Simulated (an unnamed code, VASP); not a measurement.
NbAs: VASP beside the unnamed code

```
Nb As
1.0
    -1.74011    1.74011    5.88827
     1.74011   -1.74011    5.88827
     1.74011    1.74011   -5.88827
Nb As
2 2
Direct
  0.00000 0.00000 0.00000
  0.75000 0.25000 0.50000
  0.41600 0.41600 0.00000
  0.16600 0.66600 0.50000
```

Alike in both runs: task single point; functional r2SCAN; k mesh 11 × 11 × 11; occupations methfessel-paxton of order 1, width 0.1 eV; no spin polarisation.

|  | VASP | unnamed code |
| --- | --- | --- |
| version | VASP 6.6.1 | unnamed code |
| potentials or method | VASP PAW PBE potentials, release 64 (Nb_sv, As), cutoff 520 eV | plane waves, PAW |
| valence electrons in the cell | 36 | 56 |

```csv
,VASP,unnamed code,unnamed code less VASP
pressure (GPa),-2.4,-2.3,+0.10
"traceless stress, the component that is largest in VASP (GPa)",1.33,1.34,+0.014
```

VASP's potentials were made for PBE, not for r2SCAN. VASP's potentials hold 36 valence electrons a cell and the unnamed code's 56, so a difference there can come from the potentials and not from the codes.
